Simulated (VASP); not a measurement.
# Si8HO16 (a cell with a defect) in VASP: a series of runs

The runs below take Si8HO16 (a cell with a defect) through single point, with PBE.

Everything below comes from runs of VASP 6.6.1. Logs are shortened: lines on timing, memory, paths and dates and some standing lists are left out, and cuts for length are marked.

### Step 1. The cell of the first run

The cell holds a defect, 25 atoms: a = 8.726 Å, b = 8.726 Å, c = 7.186 Å, α = 65.69°, β = 65.69°, γ = 48.63°.

### Step 2. Single point, PBE

The input, INCAR:

```
SYSTEM = Si8HO16
PREC = Accurate ; ENCUT = 520
EDIFF = 1E-6 ; ISMEAR = 0
SIGMA = 0.01 ; LREAL = .FALSE.
LASPH = .TRUE. ; NELM = 120
ALGO = Normal ; ISIF = 2
LWAVE = .FALSE. ; LCHARG = .TRUE.
GGA = PE ; LELF = .TRUE.
LVHAR = .TRUE. ; NELECT = 130.0
NBANDS = 82 ; GGA_COMPAT = .FALSE.
```

The input, KPOINTS:

```
Automatic mesh
0
Gamma
  1 1 1
  0.25 0.25 0.25
```

The input, POSCAR:

```
Si8HO16
1.0
    0.0000000000      5.0813926900      7.0944098900
    5.0813926900      0.0000000000      7.0944098900
    5.0813926900      5.0813926900      0.0000000000
Si O H
8 16 1
Direct
    0.2314482904      0.2598510193      0.4703084559
    0.7418666397      0.7697198946      0.9318912657
    0.0770748009      0.6730291015      0.1217854595
    0.5873833976      0.1824000953      0.5988920790
    0.3983265362      0.8669774656      0.3336054752
    0.8663595544      0.3565702835      0.8674091054
   -0.0133030457      0.0312198062      0.2574126899
    0.5323960258      0.4492743334      0.8512159255
    0.0534554336      0.2584467739      0.6611237158
    0.5152584202      0.8556525179      0.0896501013
    0.5128466581      0.3293429501      0.7462235880
    0.9962351184      0.8409597468      0.2458349040
    0.3795166917      0.2802343727      0.5273443640
    0.8937918476      0.7694754276      1.0096726767
    0.1707016084      0.9191304646      0.3805395238
    0.6985444346      0.2803376262      1.0088431192
    0.0326435327      0.1621786110      0.0379910946
    0.6650972967      0.5437432411      0.7146477151
    0.3799838578      0.0442174008      0.3861951089
    0.8567443561      0.5398585615      0.9064873530
    0.2909837719      0.6242537379      0.9511284805
    0.7660688522      0.1844463910      0.4032943462
    0.1243418614      0.4567739264      0.2819458375
    0.6914475553      0.9393475183      0.7136794155
    0.5261564748      0.6609186552      0.4587428655
```

Potentials or basis: VASP PAW PBE potentials, release 64 (Si, O, H).

The run is started by

```
$ cat potpaw_PBE.64/Si/POTCAR potpaw_PBE.64/O/POTCAR potpaw_PBE.64/H/POTCAR > POTCAR
$ mpirun -np 1 vasp_std > vasp.out
```

OUTCAR:

```text
SYSTEM = Si8HO16
   PREC = Accurate
   ENCUT = 520
   EDIFF = 1E-6
   ISMEAR = 0
   LREAL = .FALSE.
   LASPH = .TRUE.
   NELM = 120
   ISIF = 2
   GGA = PE
   NELECT = 130.0

 ion  position               nearest neighbor table
   1  0.231  0.260  0.470-   9 1.60  19 1.63  23 1.63  13 1.63   5 3.14
   2  0.742  0.770  0.932-  20 1.60  24 1.62  10 1.63  14 1.64   5 3.09   4 3.11
   3  0.077  0.673  0.122-  23 1.62  12 1.62  14 1.62  21 1.63   8 3.14
   4  0.587  0.182  0.599-  22 1.62  24 1.62  11 1.62  13 1.63   7 3.07   2 3.11
   5  0.398  0.867  0.334-  25 1.46  15 1.63  10 1.63  19 1.63   7 3.07   2 3.09   1 3.14
   6  0.866  0.357  0.867-   9 1.67  20 1.68  17 1.73  16 1.77  18 1.81   8 2.50   7 2.99
   7  0.987  0.031  0.257-  17 1.60  22 1.64  12 1.64  15 1.64   6 2.99   5 3.07   4 3.07
   8  0.532  0.449  0.851-  18 1.63  11 1.64  21 1.64  16 1.65   6 2.50   3 3.14
   9  0.053  0.258  0.661-   1 1.60   6 1.67
  10  0.515  0.856  0.090-   2 1.63   5 1.63
  11  0.513  0.329  0.746-   4 1.62   8 1.64
  12  0.996  0.841  0.246-   3 1.62   7 1.64
  13  0.380  0.280  0.527-   4 1.63   1 1.63
  14  0.894  0.769  0.010-   3 1.62   2 1.64
[... 8 lines left out ...]
  23  0.124  0.457  0.282-   3 1.62   1 1.63
  24  0.691  0.939  0.714-   4 1.62   2 1.62
  25  0.526  0.661  0.459-   5 1.46

  LATTYP: Found a body centered tetragonal cell.
 ALAT       =     7.1861744579
 C/A-ratio  =     1.9744608015

  Lattice vectors:

 A1 = (  -5.0813926900,   0.0000000000,   7.0944098900)
 A2 = (   5.0813926900,   0.0000000000,   7.0944098900)
 A3 = (   0.0000000000,   5.0813926900,  -7.0944098900)

Analysis of symmetry for initial positions (statically):
=====================================================================
 Subroutine PRICEL returns:
 Original cell was already a primitive cell.

 Routine SETGRP: Setting up the symmetry group for a
 body centered tetragonal supercell.

 Subroutine GETGRP returns: Found  1 space group operations
 (whereof  1 operations were pure point group operations)
 out of a pool of 16 trial point group operations.

The static configuration has the point symmetry C_1 .

Analysis of symmetry for dynamics (positions and initial velocities):
=====================================================================
 Subroutine PRICEL returns:
 Original cell was already a primitive cell.

 Routine SETGRP: Setting up the symmetry group for a
 body centered tetragonal supercell.

 Subroutine GETGRP returns: Found  1 space group operations
 (whereof  1 operations were pure point group operations)
 out of a pool of 16 trial point group operations.

The dynamic configuration has the point symmetry C_1 .

 Subroutine INISYM returns: Found  1 space group operations
 (whereof  1 operations are pure point group operations),
 and found     1 'primitive' translations

----------------------------------------------------------------------------------------

                                     Primitive cell

  volume of cell :     366.3632

  direct lattice vectors                    reciprocal lattice vectors
     0.000000000  5.081392690  7.094409890    -0.098398221  0.098398221  0.070478025
     5.081392690  0.000000000  7.094409890     0.098398221 -0.098398221  0.070478025
     5.081392690  5.081392690  0.000000000     0.098398221  0.098398221 -0.070478025

  length of vectors
     8.726465685  8.726465685  7.186174458     0.155985806  0.155985806  0.155985806

  position of ions in fractional coordinates (direct lattice)
     0.231448290  0.259851019  0.470308456
     0.741866640  0.769719895  0.931891266
     0.077074801  0.673029101  0.121785460
     0.587383398  0.182400095  0.598892079
     0.398326536  0.866977466  0.333605475
     0.866359554  0.356570283  0.867409105
[... 17 lines left out ...]
     0.691447555  0.939347518  0.713679416
     0.526156475  0.660918655  0.458742865

  ion indices of the primitive-cell ions
   primitive index   ion index
                 1           1
                 2           2
                 3           3
                 4           4
                 5           5
                 6           6
[... 17 lines left out ...]
                24          24
                25          25

----------------------------------------------------------------------------------------

 KPOINTS: Automatic mesh

Automatic generation of k-mesh.
 Grid dimensions read from file:
 generate k-points for:    1    1    1

 Generating k-lattice:

  Cartesian coordinates                     Fractional coordinates (reciprocal lattice)
    -0.098398221  0.098398221  0.070478025     1.000000000  0.000000000  0.000000000
     0.098398221 -0.098398221  0.070478025     0.000000000  1.000000000  0.000000000
     0.098398221  0.098398221 -0.070478025    -0.000000000 -0.000000000  1.000000000

  Length of vectors
     0.155985806  0.155985806  0.155985806

  Shift w.r.t. Gamma in fractional coordinates (k-lattice)
     0.250000000  0.250000000  0.250000000

 Subroutine IBZKPT returns following result:
 ===========================================

 Found      4 irreducible k-points:

 Following reciprocal coordinates:
            Coordinates               Weight
  0.250000  0.250000  0.250000      2.000000
  0.250000 -0.000000  0.000000      2.000000
 -0.000000 -0.000000 -0.250000      2.000000
 -0.000000  0.250000  0.000000      2.000000
   k-points           NKPTS =      4   k-points in BZ     NKDIM =      4   number of bands    NBANDS=     82
   number of dos      NEDOS =    301   number of ions     NIONS =     25
   total plane-waves  NPLWV = 264600
   dimension x,y,z NGX =    70 NGY =   70 NGZ =   54
   dimension x,y,z NGXF=   140 NGYF=  140 NGZF=  108
   ions per type =               8  16   1
   NGX,Y,Z   is equivalent  to a cutoff of  13.34, 13.34, 12.49 a.u.
   NGXF,Y,Z  is equivalent  to a cutoff of  26.67, 26.67, 24.98 a.u.
 SYSTEM =  Si8HO16
   PREC   = accura    normal or accurate (medium, high low for compatibility)
   ISTART =      0    job   : 0-new  1-cont  2-samecut
   ICHARG =      2    charge: 1-file 2-atom 10-const
   ISPIN  =      1    spin polarized calculation?
   LNONCOLLINEAR =      F non collinear calculations
   LSORBIT =      F    spin-orbit coupling
   LASPH  =      T    aspherical Exc in radial PAW
   ENCUT  =  520.0 eV  38.22 Ry    6.18 a.u.  16.23 16.23 13.36*2*pi/ulx,y,z
   NELM   =    120;   NELMIN=  2; NELMDL= -5     # of ELM steps
   EDIFF  = 0.1E-05   stopping-criterion for ELM
   LREAL  =      F    real-space projection
   EDIFFG = 0.1E-04   stopping-criterion for IOM
   NSW    =      0    number of steps for IOM
   IBRION =     -1    ionic relax: 0-MD 1-quasi-New 2-CG
   NFREE  =      0    steps in history (QN), initial steepest desc. (CG)
   ISIF   =      2    stress and relaxation
   ISYM   =      2    0-nonsym 1-usesym 2-fastsym
   POTIM  = 0.5000    time-step for ionic-motion
   TEBEG  =    0.0;   TEEND  =   0.0 temperature during run
   PSTRESS=    0.0 pullay stress
   NELECT =     130.0000    total number of electrons
   NUPDOWN=      -1.0000    fix difference up-down
   EMIN   =  10.00;   EMAX   =-10.00  energy-range for DOS
   EFERMI =   0.00;   METHOD = LEGACY
   ISMEAR =     0;   SIGMA  =   0.01  broadening in eV -4-tet -1-fermi 0-gaus
   EFERMI_NEDOS =   21; number of points for ismear=-14 and -15
   IALGO  =     38    algorithm
   IMIX   =      4    mixing-type and parameters
     AMIX     =   0.40;   BMIX     =  1.00
     AMIX_MAG =   1.60;   BMIX_MAG =  1.00
  volume/ion in A,a.u.               =      14.65        98.89
  Fermi-wavevector in a.u.,A,eV,Ry     =   1.159005  2.190202 18.276609  1.343293
  Thomas-Fermi vector in A             =   2.295602
   LORBIT       =      0    0 simple, 1 ext, 2 COOP (PROOUT), +10 PAW based schemes
   GGA     = PE    functional components
   LHFCALC =     F    Hartree Fock is set to
   AEXX    =    0.0000 exact exchange contribution
   IVDW    =     0    specifies the selected vdW correction
   LEPSILON=     F    determine dielectric tensor
   LRPA    =     F    only Hartree local field effects (RPA)
 non-spin polarized calculation
 Gauss-broadening in eV      SIGMA  =   0.01
  energy-cutoff  :      520.00
  volume of cell :      366.36
 maximum number of plane-waves:      9873
 NGX is ok and might be reduce to    70

 number of electron     130.0000003 magnetization

 Free energy of the ion-electron system (eV)
  ---------------------------------------------------
  ext. energy  EPLUGINS =         0.00000000
  ---------------------------------------------------
  free energy    TOTEN  =      -187.69275941 eV

  energy without entropy =     -187.69275941  energy(sigma->0) =     -187.69275941

 E-fermi :   0.5073     XC(G=0):  -8.2532

 val. band max:        0.4115119896   @ k =  -0.0000   0.2500   0.0000
 cond. band min:       5.7923914738   @ k =  -0.0000  -0.0000  -0.2500
 fundamental gap:      5.3808794842
 Fermi energy:         0.5073284757

 k-point     1 :       0.2500    0.2500    0.2500
  band No.  band energies     occupation
      1     -19.4500      2.00000
      2     -19.0013      2.00000
      3     -18.8760      2.00000
      4     -18.7007      2.00000
      5     -18.4082      2.00000
      6     -18.3711      2.00000
[... 69 lines left out ...]
     76       9.1535      0.00000
     77       9.2470      0.00000

 k-point     2 :       0.2500   -0.0000    0.0000
  band No.  band energies     occupation
      1     -19.4517      2.00000
      2     -19.0112      2.00000
      3     -18.8666      2.00000
      4     -18.6843      2.00000
      5     -18.4243      2.00000
      6     -18.3783      2.00000
[... 69 lines left out ...]
     76       9.1067      0.00000
     77       9.2415      0.00000

 k-point     3 :      -0.0000   -0.0000   -0.2500
  band No.  band energies     occupation
      1     -19.4577      2.00000
      2     -19.0185      2.00000
      3     -18.7756      2.00000
      4     -18.7148      2.00000
      5     -18.5105      2.00000
      6     -18.3701      2.00000
[... 69 lines left out ...]
     76       9.1771      0.00000
     77       9.2388      0.00000

 k-point     4 :      -0.0000    0.2500    0.0000
  band No.  band energies     occupation
      1     -19.4615      2.00000
      2     -19.0319      2.00000
      3     -18.7558      2.00000
      4     -18.6981      2.00000
      5     -18.5097      2.00000
      6     -18.3693      2.00000
[... 69 lines left out ...]
     76       9.1217      0.00000
     77       9.1738      0.00000
 [bands above 77 left out]

------------------------ aborting loop because EDIFF is reached ----------------------------------------

  FORCE on cell =-STRESS in cart. coord.  units (eV):
  Direction    XX          YY          ZZ          XY          YZ          ZX
  --------------------------------------------------------------------------------------
  -------------------------------------------------------------------------------------
  Total        7.8245458     12.4102206      7.1921739      2.6207636     -3.1964561     -1.8263540
  in kB       34.2182604     54.2723086     31.4527755     11.4611088    -13.9787244     -7.9870015
  external PRESSURE =      39.9811148 kB  Pullay stress =       0.0000000 kB

 VOLUME and BASIS-vectors are now :
 -----------------------------------------------------------------------------
  energy-cutoff  :      520.00
  volume of cell :      366.36
      direct lattice vectors                 reciprocal lattice vectors
     0.000000000  5.081392690  7.094409890    -0.098398221  0.098398221  0.070478025
     5.081392690  0.000000000  7.094409890     0.098398221 -0.098398221  0.070478025
     5.081392690  5.081392690  0.000000000     0.098398221  0.098398221 -0.070478025

 POSITION                                       TOTAL-FORCE (eV/Angst)
 -----------------------------------------------------------------------------------
      3.71023      3.56590      3.48548        -0.031126     -0.011326      0.001376
      8.64655      8.50502     10.72381         0.003487     -0.017026      0.018248
      4.03876      1.01049      5.32154         0.018714     -0.041136     -0.011512
      3.97005      6.02793      5.46116         0.008778     -0.014356      0.012009
      6.10063      3.71923      8.97659        -0.017685      0.081669     -0.026579
      6.21952      8.80996      8.67597        -0.027843      0.058621      0.078381
[... 17 lines left out ...]
      8.39968      7.14000     11.56953         0.002826      0.003642      0.006856
      5.68944      5.00466      8.42160         0.018394     -0.044794      0.021296
 -----------------------------------------------------------------------------------
    total drift:                                0.000322     -0.000082     -0.001139

  FREE ENERGIE OF THE ION-ELECTRON SYSTEM (eV)
  ---------------------------------------------------
  free  energy   TOTEN  =      -187.6927594116 eV

  energy  without entropy=     -187.6927594116  energy(sigma->0) =     -187.69275941
```

Run time: 4.8 min. Hardware: 1 thread of Intel Xeon 8481C, shared host; peak memory 0.62 GiB.

Results:

* Free energy: -187.6928 eV
* Largest force: 0.140 eV/Å

Forces on the atoms (eV/Å):
```
Si  -0.031 -0.011  0.001
Si   0.003 -0.017  0.018
Si   0.019 -0.041 -0.012
Si   0.009 -0.014  0.012
Si  -0.018  0.082 -0.027
Si  -0.028  0.059  0.078
Si   0.036  0.021 -0.059
Si   0.022 -0.082 -0.112
O    0.006  0.011  0.014
O    0.008  0.031  0.006
O    0.001 -0.001  0.031
O   -0.001  0.005  0.010
O   -0.006 -0.010 -0.028
O   -0.005  0.018 -0.013
O   -0.006  0.000  0.010
O    0.013  0.039 -0.035
O   -0.019 -0.035  0.026
O    0.001 -0.032  0.077
O    0.009 -0.019  0.009
O   -0.014 -0.013 -0.031
O   -0.013  0.019 -0.005
O   -0.014  0.007 -0.012
O    0.007  0.025  0.013
O    0.003  0.004  0.007
H    0.018 -0.045  0.021
```

Caveat: the cell carries a net charge on a neutralising background, which shifts energy and pressure; the cell is charged against a uniform background, so pressure and absolute levels hang on convention.

### Step 3. Single point, PBE

The input, INCAR:

```
ALGO     = Normal         # electronic algorithm
EDIFF    = 1E-6           # SCF threshold, eV
ENCUT    = 520            # plane-wave cutoff, eV
GGA      = PE             # functional
GGA_COMPAT= F            
ISIF     = 2              # what is computed and relaxed
ISMEAR   = -1             # smearing method
LASPH    = T              # aspherical terms in the spheres
LCHARG   = F              # write CHGCAR
LREAL    = F              # projectors in reciprocal space
LWAVE    = F              # write WAVECAR
NBANDS   = 82             # bands
NELECT   = 130.0        
NELM     = 120            # most SCF steps
PREC     = Accurate       # precision mode
SIGMA    = 0.01           # smearing width, eV
```

The input, KPOINTS:

```
k-points
0
Gamma
  1 1 1
```

Changes to POSCAR since step 2:

```diff
@@ -2,5 +2,5 @@
 1.0
-    0.0000000000      5.0813926900      7.0944098900
-    5.0813926900      0.0000000000      7.0944098900
-    5.0813926900      5.0813926900      0.0000000000
+    0.0000000000      5.0813926894      7.0944098913
+    5.0813926894      0.0000000000      7.0944098913
+    5.0813926894      5.0813926894      0.0000000000
 Si O H
```

Potentials or basis: VASP PAW PBE potentials, release 64 (Si, O, H).

The run is started by

```
$ cat potpaw_PBE.64/Si/POTCAR potpaw_PBE.64/O/POTCAR potpaw_PBE.64/H/POTCAR > POTCAR
$ mpirun -np 1 vasp_gam > vasp.out
```

It took 62 s on 1 thread of Intel Xeon 8481C, shared host; peak memory 0.56 GiB.

It converged, with:

| Quantity | Value |
| --- | --- |
| Free energy | -187.6469 eV |
| Largest force | 0.137 eV/Å |

Forces in eV/Å, atoms in the order of the input:
```
Si  -0.012 -0.027  0.004
Si  -0.008 -0.020  0.028
Si   0.016 -0.047 -0.011
Si   0.019 -0.023  0.012
Si  -0.009  0.025  0.003
Si  -0.027  0.070  0.072
Si   0.041 -0.007 -0.065
Si   0.031 -0.066 -0.116
O    0.007 -0.003  0.028
O    0.028  0.033 -0.008
O   -0.014  0.001  0.026
O   -0.008  0.007  0.003
O    0.015  0.007 -0.021
O    0.012  0.033 -0.004
O   -0.006  0.020  0.019
O    0.019  0.025 -0.029
O   -0.017 -0.035  0.030
O   -0.010 -0.047  0.064
O   -0.003  0.000 -0.007
O   -0.009 -0.012 -0.025
O   -0.023  0.013  0.000
O   -0.025  0.001  0.005
O   -0.014  0.041  0.000
O   -0.010  0.017 -0.013
H    0.007 -0.006  0.004
```

Levels at points of the mesh, in eV from the Fermi level:
```
           k point  band 63  band 64  band 65  band 66  band 67  band 68
(0.00, 0.00, 0.00)    -0.70    -0.50    -0.30     4.81     6.86     6.95
```

Caveat: the k points lie up to 0.98 Å⁻¹ apart, too coarse for converged energies, forces and pressures; the cell carries a net charge on a neutralising background, which shifts energy and pressure; the cell is charged against a uniform background, so pressure and absolute levels hang on convention.
